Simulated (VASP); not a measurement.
W2SeS3 (an interface model), 6 atoms in the cell. The cell holds layers of an interface, 6 atoms: a = 3.153 Å, b = 3.153 Å, c = 24.540 Å, α = 90.00°, β = 90.00°, γ = 120.00°. 

| Quantity | Value |
| --- | --- |
| Program | VASP 6.6.1 |
| Task | single point |
| Functional | PBEsol |
| Dispersion | D3(BJ) |
| Potentials or basis | VASP PAW PBE potentials, release 64 (S, W_sv, Se) |
| Cutoff | 400 eV |
| k mesh | 12 × 12 × 1 |
| Occupations | gaussian, width 0.04 eV |
| Spin | no spin polarisation |
| Dipole correction | yes |
| Further INCAR settings | ALGO = Normal; EDIFF = 1e-06; NBANDS = 35; NELMDL = -8 |

Potentials or basis: VASP PAW PBE potentials, release 64 (S, W_sv, Se).

The run is started by

```sh
$ cat potpaw_PBE.64/S/POTCAR potpaw_PBE.64/W_sv/POTCAR potpaw_PBE.64/Se/POTCAR > POTCAR
$ mpirun -np 1 vasp_std > vasp.out
```

Hardware: 1 thread of Intel Xeon 8481C (shared host).

Q: How long does it take, and how much memory?

A: It took 3.5 min on 1 thread of Intel Xeon 8481C (shared host), peak memory 0.35 GiB. Counts: scf iterations 29, k points 19.
